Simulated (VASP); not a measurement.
Here is a VASP 6.6.1 calculation.

The input POSCAR:

```
Al14CN16
1.0
    6.2595139128      0.0000000578      0.0000000000
   -3.1297570064      5.4208980350      0.0000000000
    0.0000000000      0.0000000000     10.0348065929
C N Al
1 16 14
Direct
    0.3820590877      0.1184474868      0.2681373472
    0.3611467859      0.1395706895      0.3971626186
    0.1338197546      0.3661381491      0.1784936322
    0.3237135400      0.1755402055      0.9388632874
    0.1619912390      0.3380394387      0.7015805375
    0.3545820366      0.6899725264      0.4406235235
    0.2110800534      0.8875947992      0.1987671726
    0.3318603058      0.6816423146      0.9367591993
    0.1662993504      0.8412885684      0.6849532496
    0.8099750841      0.1455241639      0.4404535057
    0.6122765286      0.2894014106      0.1986357126
    0.8177346464      0.1674855932      0.9368571072
    0.6590006694      0.3338559532      0.6850035909
    0.8364276776      0.6642018235      0.4382074379
    0.6711434219      0.8288023962      0.1871803041
    0.8331194295      0.6661966131      0.9473325265
    0.6685711909      0.8316372849      0.6943655677
    0.3256057596      0.1744495321      0.7471288133
    0.1547838612      0.3447261784      0.9974717366
    0.3398339657      0.6594803699      0.2576328163
    0.1691706108      0.8269411916      0.4946475194
    0.3298961843      0.6695650167      0.7444269386
    0.1756411529      0.8495815813      1.0035788130
    0.8401765754      0.1602791793      0.2574714013
    0.6738046175      0.3313666093      0.4946787514
    0.8304845210      0.1701854574      0.7445214215
    0.6497428245      0.3239457014      1.0034996641
    0.8326352761      0.6676730463      0.2531916045
    0.6705414139      0.8299106414      0.5044181884
    0.8331428361      0.6670079357      0.7515604953
    0.6633090999      0.8362833788      0.9985174954
```

Contents of INCAR.step1:

```
PREC     = Accurate       # precision mode
ENCUT    = 580            # plane-wave cutoff, eV
ISMEAR   = -1             # smearing method
SIGMA    = 0.01           # smearing width, eV
LREAL    = Auto         
LASPH    = T              # aspherical terms in the spheres
NELM     = 200            # most SCF steps
ISPIN    = 2              # spin polarisation
MAGMOM   = -0.01 0.01 0.01 0.01 0.22 0.28 0.01 0.01 0 0.26 0 0.01 0 0 0 0 0 0 0 0 0 0 0 0 0 0 0 0 0 0 0 # initial moments
NUPDOWN  = 1.0            # fixed moment
NELECT   = 127.0        
NBANDS   = 88             # bands
GGA      = PE             # functional
ALGO     = Normal         # electronic algorithm
EDIFF    = 1E-5           # SCF threshold, eV
LWAVE    = T              # write WAVECAR
LCHARG   = F              # write CHGCAR
GGA_COMPAT= F            
ISYM     = -1
```

The input INCAR.step2:

```
PREC     = Accurate       # precision mode
ENCUT    = 580            # plane-wave cutoff, eV
EDIFF    = 1E-6           # SCF threshold, eV
ISMEAR   = -1             # smearing method
SIGMA    = 0.01           # smearing width, eV
LREAL    = Auto         
LASPH    = T              # aspherical terms in the spheres
NELM     = 200            # most SCF steps
ALGO     = Normal         # electronic algorithm
ISIF     = 2              # what is computed and relaxed
LWAVE    = F              # write WAVECAR
LCHARG   = T              # write CHGCAR
ISPIN    = 2              # spin polarisation
MAGMOM   = -0.01 0.01 0.01 0.01 0.22 0.28 0.01 0.01 0 0.26 0 0.01 0 0 0 0 0 0 0 0 0 0 0 0 0 0 0 0 0 0 0 # initial moments
LORBIT   = 11             # projections on sites
NUPDOWN  = 1.0            # fixed moment
METAGGA  = R2SCAN         # meta-GGA
LMIXTAU  = T            
LELF     = T              # ELF
LVHAR    = T            
NELECT   = 127.0        
NBANDS   = 88             # bands
ISTART   = 1            
GGA_COMPAT= F            
ISYM     = -1
```

File KPOINTS:

```
explicit points
1
Reciprocal
  0.25000000   0.25000000   0.25000000 1
```

Potentials or basis: VASP PAW PBE potentials, release 64 (C, N, Al).

Run with:

```bash
$ cat potpaw_PBE.64/C/POTCAR potpaw_PBE.64/N/POTCAR potpaw_PBE.64/Al/POTCAR > POTCAR
$ cp INCAR.step1 INCAR
$ mpirun -np 1 vasp_std > vasp.out
$ cp INCAR.step2 INCAR
$ mpirun -np 1 vasp_std > vasp.out
```

(1) What does it give for the largest force?

Answers

(1) 0.240 eV/Å.

Caveat: the cell carries a net charge on a neutralising background, which shifts energy and pressure; the PAW data sets were made with another functional, which shifts forces and pressure a little; the total moment is fixed, so each spin has its own Fermi level and the state may be an excited one.

Cost: the r2SCAN single point behind this (31 atoms in its input) needed 11 min on one MPI rank of Intel Xeon Platinum 8124M (Skylake/Cascade Lake). The host was shared, so the time is rough.
